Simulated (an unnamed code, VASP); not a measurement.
LaScN2 in VASP and in the unnamed code

```xyz
4
Lattice="3.5280 0.0000 0.0000 0.0000 3.5280 0.0000 0.0000 0.0000 4.9531" Properties=species:S:1:pos:R:3 pbc="T T T"
Sc    0.0000    0.0000    0.0000
N     0.0000    0.0000    2.4766
N     1.7640    1.7640    0.0000
La    1.7640    1.7640    2.4766
```

Alike in both runs: task single point; functional HSE06; k mesh 6 × 6 × 4; occupations fermi-dirac, width 0.02 eV; no spin polarisation.

```csv
,VASP,unnamed code
version,VASP 6.6.1,unnamed code
potentials or method,"VASP PAW PBE potentials, release 64 (Sc_sv, N, La)","plane waves, PAW"
plane-wave cutoff (eV),520,420
valence electrons in the cell,32,32
```

```tsv
	VASP	unnamed code	unnamed code less VASP
pressure (GPa)	-0.9	-0.9	-0.03
```

The unnamed code's warnings: stress exchange threshold loose, stress scf threshold loose.

Spin-orbit coupling is off throughout.

Run times:

- unnamed code: 148 s of wall time on 2 threads of an Arm Neoverse V1, started by `dft run input.yaml --threads 2 --pin off --max-ram 2211MiB --backend cpu --events-out ev --progress --plain --runs-dir out`.

Each run was timed once on a host shared with other jobs, which can slow it. A time includes anything else that the run computed. The unnamed code was a development build. These times show the scale of the cost.
